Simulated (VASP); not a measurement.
# Ga2SeS2 (P4/mmm) in VASP: single point with RPBE

Aim: the single point of Ga2SeS2 with RPBE.

Program: VASP 6.6.1. These are calculated values, not measurements. Logs are shortened: lines on timing, memory, paths and dates and some standing lists are left out, and cuts for length are marked.

### 1 The cell of the first run

Symmetry: P4/mmm, No. 123, tetragonal system. The conventional cell has a = 4.999 Å, b = 4.999 Å, c = 5.474 Å, α = 90.00°, β = 90.00°, γ = 90.00°. Within 3.6 Å of Ga (site symmetry 4mm) lie 2 Ga at 2.70 to 2.77 Å and 4 S at 2.84 Å. Se (site symmetry 4/mmm) has 4 S at 2.50 Å within 3.3 Å. Within 3.3 Å of S (site symmetry mmm) lie 2 Se at 2.50 Å and 4 Ga at 2.84 Å.

### 2 Single point, RPBE

File INCAR:

```
SYSTEM = Ga2SeS2
ALGO = Normal
EDIFF = 1E-6
ENCUT = 500
GGA = RP
GGA_COMPAT = .False.
ISIF = 2
ISMEAR = 0
LASPH = .True.
LCHARG = .True.
LELF = .True.
LREAL = .False.
LVHAR = .True.
LWAVE = .False.
NBANDS = 30
NELM = 120
PREC = Accurate
SIGMA = 0.1
```

File KPOINTS:

```
k-points
0
Gamma
  8 8 8
  0 0 0
```

File POSCAR:

```
Ga2SeS2
1.0
    4.9989347996      0.0000000000      0.0000000000
    0.0000000000      4.9989347996      0.0000000000
    0.0000000000      0.0000000000      5.4736212097
Ga Se S
2 1 2
Direct
    0.0000000000      0.0000000000      0.7467029844
    0.0000000000      0.0000000000      0.2532970156
    0.5000000000      0.5000000000      0.5000000000
    0.0000000000      0.5000000000      0.5000000000
    0.5000000000      0.0000000000      0.5000000000
```

Potentials or basis: VASP PAW PBE potentials, release 64 (Ga_d, Se, S).

Command:

```sh
cat potpaw_PBE.64/Ga_d/POTCAR potpaw_PBE.64/Se/POTCAR potpaw_PBE.64/S/POTCAR > POTCAR
mpirun -np 1 vasp_std > vasp.out
```

OUTCAR:

```text
SYSTEM = Ga2SeS2
   EDIFF = 1E-6
   ENCUT = 500
   GGA = RP
   ISIF = 2
   ISMEAR = 0
   LASPH = .True.
   LREAL = .False.
   NELM = 120
   PREC = Accurate

 ion  position               nearest neighbor table
   1  0.000  0.000  0.747-   2 2.70   2 2.77   4 2.84   5 2.84   4 2.84   5 2.84
   2  0.000  0.000  0.253-   1 2.70   1 2.77   5 2.84   4 2.84   4 2.84   5 2.84
   3  0.500  0.500  0.500-   4 2.50   5 2.50   5 2.50   4 2.50
   4  0.000  0.500  0.500-   3 2.50   3 2.50   1 2.84   1 2.84   2 2.84   2 2.84
   5  0.500  0.000  0.500-   3 2.50   3 2.50   1 2.84   2 2.84   1 2.84   2 2.84

  LATTYP: Found a simple tetragonal cell.
 ALAT       =     4.9989347996
 C/A-ratio  =     1.0949575118

  Lattice vectors:

 A1 = (   4.9989347996,   0.0000000000,   0.0000000000)
 A2 = (   0.0000000000,   4.9989347996,   0.0000000000)
 A3 = (   0.0000000000,   0.0000000000,   5.4736212097)

Analysis of symmetry for initial positions (statically):
=====================================================================
 Subroutine PRICEL returns:
 Original cell was already a primitive cell.

 Routine SETGRP: Setting up the symmetry group for a
 simple tetragonal supercell.

 Subroutine GETGRP returns: Found 16 space group operations
 (whereof 16 operations were pure point group operations)
 out of a pool of 16 trial point group operations.

The static configuration has the point symmetry D_4h.

Analysis of symmetry for dynamics (positions and initial velocities):
=====================================================================
 Subroutine PRICEL returns:
 Original cell was already a primitive cell.

 Routine SETGRP: Setting up the symmetry group for a
 simple tetragonal supercell.

 Subroutine GETGRP returns: Found 16 space group operations
 (whereof 16 operations were pure point group operations)
 out of a pool of 16 trial point group operations.

The dynamic configuration has the point symmetry D_4h.

 Subroutine INISYM returns: Found 16 space group operations
 (whereof 16 operations are pure point group operations),
 and found     1 'primitive' translations

----------------------------------------------------------------------------------------

                                     Primitive cell

  volume of cell :     136.7822

  direct lattice vectors                    reciprocal lattice vectors
     4.998934800  0.000000000  0.000000000     0.200042617  0.000000000  0.000000000
     0.000000000  4.998934800  0.000000000     0.000000000  0.200042617  0.000000000
     0.000000000  0.000000000  5.473621210     0.000000000  0.000000000  0.182694410

  length of vectors
     4.998934800  4.998934800  5.473621210     0.200042617  0.200042617  0.182694410

  position of ions in fractional coordinates (direct lattice)
     0.000000000  0.000000000  0.746702984
     0.000000000  0.000000000  0.253297016
     0.500000000  0.500000000  0.500000000
     0.000000000  0.500000000  0.500000000
     0.500000000  0.000000000  0.500000000

  ion indices of the primitive-cell ions
   primitive index   ion index
                 1           1
                 2           2
                 3           3
                 4           4
                 5           5

----------------------------------------------------------------------------------------

 KPOINTS: k-points

Automatic generation of k-mesh.
 Grid dimensions read from file:
 generate k-points for:    8    8    8

 Generating k-lattice:

  Cartesian coordinates                     Fractional coordinates (reciprocal lattice)
     0.025005327  0.000000000  0.000000000     0.125000000  0.000000000  0.000000000
     0.000000000  0.025005327  0.000000000     0.000000000  0.125000000  0.000000000
     0.000000000  0.000000000  0.022836801     0.000000000  0.000000000  0.125000000

  Length of vectors
     0.025005327  0.025005327  0.022836801

  Shift w.r.t. Gamma in fractional coordinates (k-lattice)
     0.000000000  0.000000000  0.000000000

 Subroutine IBZKPT returns following result:
 ===========================================

 Found     75 irreducible k-points:

 Following reciprocal coordinates:
            Coordinates               Weight
  0.000000  0.000000  0.000000      1.000000
  0.125000  0.000000  0.000000      4.000000
  0.250000  0.000000  0.000000      4.000000
  0.375000  0.000000  0.000000      4.000000
  0.500000  0.000000  0.000000      2.000000
  0.125000  0.125000  0.000000      4.000000
[... 16 lines left out ...]
  0.375000  0.125000  0.125000     16.000000
  0.500000  0.125000  0.125000      8.000000
 [... further k-points ...]
   k-points           NKPTS =     75   k-points in BZ     NKDIM =     75   number of bands    NBANDS=     30
   number of dos      NEDOS =    301   number of ions     NIONS =      5
   total plane-waves  NPLWV =  51840
   dimension x,y,z NGX =    36 NGY =   36 NGZ =   40
   dimension x,y,z NGXF=    72 NGYF=   72 NGZF=   80
   ions per type =               2   1   2
   NGX,Y,Z   is equivalent  to a cutoff of  11.97, 11.97, 12.15 a.u.
   NGXF,Y,Z  is equivalent  to a cutoff of  23.94, 23.94, 24.30 a.u.
 SYSTEM =  Ga2SeS2
   PREC   = accura    normal or accurate (medium, high low for compatibility)
   ISTART =      0    job   : 0-new  1-cont  2-samecut
   ICHARG =      2    charge: 1-file 2-atom 10-const
   ISPIN  =      1    spin polarized calculation?
   LNONCOLLINEAR =      F non collinear calculations
   LSORBIT =      F    spin-orbit coupling
   LASPH  =      T    aspherical Exc in radial PAW
   ENCUT  =  500.0 eV  36.75 Ry    6.06 a.u.   9.11  9.11  9.98*2*pi/ulx,y,z
   NELM   =    120;   NELMIN=  2; NELMDL= -5     # of ELM steps
   EDIFF  = 0.1E-05   stopping-criterion for ELM
   LREAL  =      F    real-space projection
   EDIFFG = 0.1E-04   stopping-criterion for IOM
   NSW    =      0    number of steps for IOM
   IBRION =     -1    ionic relax: 0-MD 1-quasi-New 2-CG
   NFREE  =      0    steps in history (QN), initial steepest desc. (CG)
   ISIF   =      2    stress and relaxation
   ISYM   =      2    0-nonsym 1-usesym 2-fastsym
   POTIM  = 0.5000    time-step for ionic-motion
   TEBEG  =    0.0;   TEEND  =   0.0 temperature during run
   PSTRESS=    0.0 pullay stress
   NELECT =      44.0000    total number of electrons
   NUPDOWN=      -1.0000    fix difference up-down
   EMIN   =  10.00;   EMAX   =-10.00  energy-range for DOS
   EFERMI =   0.00;   METHOD = LEGACY
   ISMEAR =     0;   SIGMA  =   0.10  broadening in eV -4-tet -1-fermi 0-gaus
   EFERMI_NEDOS =   21; number of points for ismear=-14 and -15
   IALGO  =     38    algorithm
   IMIX   =      4    mixing-type and parameters
     AMIX     =   0.40;   BMIX     =  1.00
     AMIX_MAG =   1.60;   BMIX_MAG =  1.00
  volume/ion in A,a.u.               =      27.36       184.61
  Fermi-wavevector in a.u.,A,eV,Ry     =   1.121715  2.119734 17.119454  1.258244
  Thomas-Fermi vector in A             =   2.258370
   LORBIT       =      0    0 simple, 1 ext, 2 COOP (PROOUT), +10 PAW based schemes
   GGA     = RP    functional components
   LHFCALC =     F    Hartree Fock is set to
   AEXX    =    0.0000 exact exchange contribution
   IVDW    =     0    specifies the selected vdW correction
   LEPSILON=     F    determine dielectric tensor
   LRPA    =     F    only Hartree local field effects (RPA)
 non-spin polarized calculation
 Gauss-broadening in eV      SIGMA  =   0.10
  energy-cutoff  :      500.00
  volume of cell :      136.78
 maximum number of plane-waves:      3508
   NGX = 19   NGY = 19   NGZ = 19

 number of electron      43.9999973 magnetization

 Free energy of the ion-electron system (eV)
  ---------------------------------------------------
  ext. energy  EPLUGINS =         0.00000000
  ---------------------------------------------------
  free energy    TOTEN  =       -15.66299179 eV

  energy without entropy =      -15.65190399  energy(sigma->0) =      -15.65744789

 E-fermi :   2.7219     XC(G=0):  -8.0878

 val. band max:        2.7211888811   @ k =   0.2500   0.0000   0.0000
 cond. band min:       2.7479297420   @ k =   0.3750   0.0000   0.1250
 fundamental gap:      0.0267408610
 Fermi energy:         2.7219335368

 k-point     1 :       0.0000    0.0000    0.0000
  band No.  band energies     occupation
      1     -12.6481      2.00000
      2     -12.3547      2.00000
      3     -12.2303      2.00000
      4     -12.2303      2.00000
      5     -12.2273      2.00000
      6     -12.1678      2.00000
[... 22 lines left out ...]
     29       7.5217      0.00000
     30       7.9956      0.00000

 k-point     2 :       0.1250    0.0000    0.0000
  band No.  band energies     occupation
      1     -12.5928      2.00000
      2     -12.3547      2.00000
      3     -12.2331      2.00000
      4     -12.2302      2.00000
      5     -12.2118      2.00000
      6     -12.1681      2.00000
[... 22 lines left out ...]
     29       7.4236      0.00000
     30       8.0615      0.00000

 k-point     3 :       0.2500    0.0000    0.0000
  band No.  band energies     occupation
      1     -12.4646      2.00000
      2     -12.3546      2.00000
      3     -12.2300      2.00000
      4     -12.2246      2.00000
      5     -12.1688      2.00000
      6     -12.1557      2.00000
[... 22 lines left out ...]
     29       7.7581      0.00000
     30       8.4959      0.00000

 k-point     4 :       0.3750    0.0000    0.0000
  band No.  band energies     occupation
      1     -12.3816      2.00000
      2     -12.3547      2.00000
      3     -12.2298      2.00000
      4     -12.2151      2.00000
      5     -12.1695      2.00000
      6     -12.1500      2.00000
[... 22 lines left out ...]
     29       8.4766      0.00000
     30       8.7481      0.00000

 k-point     5 :       0.5000    0.0000    0.0000
  band No.  band energies     occupation
      1     -12.3639      2.00000
      2     -12.3550      2.00000
      3     -12.2297      2.00000
      4     -12.2117      2.00000
      5     -12.1697      2.00000
      6     -12.1496      2.00000
[... 22 lines left out ...]
     29       8.6593      0.00000
     30       9.0886      0.00000
[... 526 lines left out ...]
     29       7.3633      0.00000
     30       7.9199      0.00000

 k-point    22 :       0.2500    0.1250    0.1250
  band No.  band energies     occupation
      1     -12.4200      2.00000
      2     -12.3387      2.00000
      3     -12.2408      2.00000
      4     -12.2053      2.00000
      5     -12.1703      2.00000
      6     -12.1518      2.00000
[... 22 lines left out ...]
     29       7.3737      0.00000
     30       8.6267      0.00000

 k-point    23 :       0.3750    0.1250    0.1250
  band No.  band energies     occupation
      1     -12.3527      2.00000
      2     -12.3385      2.00000
      3     -12.2369      2.00000
      4     -12.2014      2.00000
      5     -12.1703      2.00000
      6     -12.1508      2.00000
[... 22 lines left out ...]
     29       8.3130      0.00000
     30       8.8390      0.00000

 k-point    24 :       0.5000    0.1250    0.1250
  band No.  band energies     occupation
      1     -12.3392      2.00000
      2     -12.3389      2.00000
      3     -12.2350      2.00000
      4     -12.1997      2.00000
      5     -12.1706      2.00000
      6     -12.1503      2.00000
[... 22 lines left out ...]
     29       8.3506      0.00000
     30       9.0012      0.00000

 [... further k-points ...]

------------------------ aborting loop because EDIFF is reached ----------------------------------------

  FORCE on cell =-STRESS in cart. coord.  units (eV):
  Direction    XX          YY          ZZ          XY          YZ          ZX
  --------------------------------------------------------------------------------------
  -------------------------------------------------------------------------------------
  Total        1.2372976      1.2372976      0.8754225      0.0000000      0.0000000      0.0000000
  in kB       14.4928922     14.4928922     10.2541244      0.0000000      0.0000000      0.0000000
  external PRESSURE =      13.0799696 kB  Pullay stress =       0.0000000 kB

 VOLUME and BASIS-vectors are now :
 -----------------------------------------------------------------------------
  energy-cutoff  :      500.00
  volume of cell :      136.78
      direct lattice vectors                 reciprocal lattice vectors
     4.998934800  0.000000000  0.000000000     0.200042617  0.000000000  0.000000000
     0.000000000  4.998934800  0.000000000     0.000000000  0.200042617  0.000000000
     0.000000000  0.000000000  5.473621210     0.000000000  0.000000000  0.182694410

 POSITION                                       TOTAL-FORCE (eV/Angst)
 -----------------------------------------------------------------------------------
      0.00000      0.00000      4.08717        -0.000000     -0.000000      0.072739
      0.00000      0.00000      1.38645         0.000000     -0.000000     -0.072739
      2.49947      2.49947      2.73681        -0.000000      0.000000      0.000000
      0.00000      2.49947      2.73681        -0.000000      0.000000      0.000000
      2.49947      0.00000      2.73681        -0.000000      0.000000      0.000000
 -----------------------------------------------------------------------------------
    total drift:                                0.000000     -0.000000      0.000000

  FREE ENERGIE OF THE ION-ELECTRON SYSTEM (eV)
  ---------------------------------------------------
  free  energy   TOTEN  =       -15.6629917866 eV

  energy  without entropy=      -15.6519039928  energy(sigma->0) =      -15.65744789
```

Wall time 6.4 min (1 thread of Intel Xeon 8259CL, shared host); peak memory 0.4 GiB.

What came out:

| Property | Result |
| --- | --- |
| Free energy | -15.6630 eV |
| Pressure | 1.3 GPa |
| Largest force | 0.073 eV/Å |
| Band gap on the k mesh | zero (bands 22 and 23 overlap by 1.40 eV) |

Forces on the atoms (eV/Å):
```
Ga   0.000  0.000  0.073
Ga   0.000  0.000 -0.073
Se   0.000  0.000  0.000
S    0.000  0.000  0.000
S    0.000  0.000  0.000
```

Caveat: the PAW data sets were made with another functional, which shifts forces and pressure a little.

The gap in the log of VASP goes by the Fermi energy; the results here count the filled bands.